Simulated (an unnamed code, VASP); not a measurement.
**One calculation of MnO, two programs**

```
CELL_PARAMETERS angstrom
2.67986 0.00000 0.00000
-1.33993 2.32083 0.00000
0.00000 0.00000 2.89425
ATOMIC_POSITIONS crystal
Mn 0.00000 0.00000 0.00000
O 0.33333 0.66667 0.50000
```

Change from the starting cell: ordered vacancies on the anion sites of aluminium diboride (P-6m2, No. 187).

Alike in both runs: task relaxation of cell and atoms; functional PBE; k mesh 6 × 6 × 6; occupations gaussian, width 0.1 eV; collinear spin.

```csv
,VASP,unnamed code
version,VASP 6.6.1,unnamed code
potentials or method,"VASP PAW PBE potentials, release 64 (Mn_pv, O), cutoff 600 eV","scalar-relativistic, plane waves, PAW"
valence electrons in the cell,19,21
```

|  | VASP | unnamed code | unnamed code less VASP |
| --- | --- | --- | --- |
| gap on the k mesh at the Fermi level, each at its own relaxed structure (eV) | none | none | - |
| net moment per atom (μB) | 2.42 | 2.42 | 0.000 |
| size of the moment on the site where the two differ most (μB) | 4.34 | 4.06 | -0.278 |
| relaxed volume (Å³/atom) | 11.13 | 11.14 | +0.013 |
| relaxed cell length with the largest relative difference (Å) | 3.030 | 3.032 | +0.0018 |

Site moments also hang on the region over which each program counts them. A gap of «none» marks a metal or a gap that the smearing closes. VASP's potentials hold 19 valence electrons a cell and the unnamed code's 21, so a difference there can come from the potentials and not from the codes. The unnamed code's warnings: cell relax basis refresh.

The k mesh is coarse, so the values compare programs but aren't converged. Noted on VASP's run: the volume moved by over 15 %.

How long it took:

- unnamed code: 38 s of wall time on 1 thread of an Arm Neoverse V2, started by `dft run input.yaml --threads 1 --pin off --max-ram 2048MiB --backend cpu --events-out ev --progress --plain --runs-dir out`.

Each run was timed once on a shared host, so it is rough. The unnamed code's time covers its whole relaxation, of 17 steps. The unnamed code was a development build.
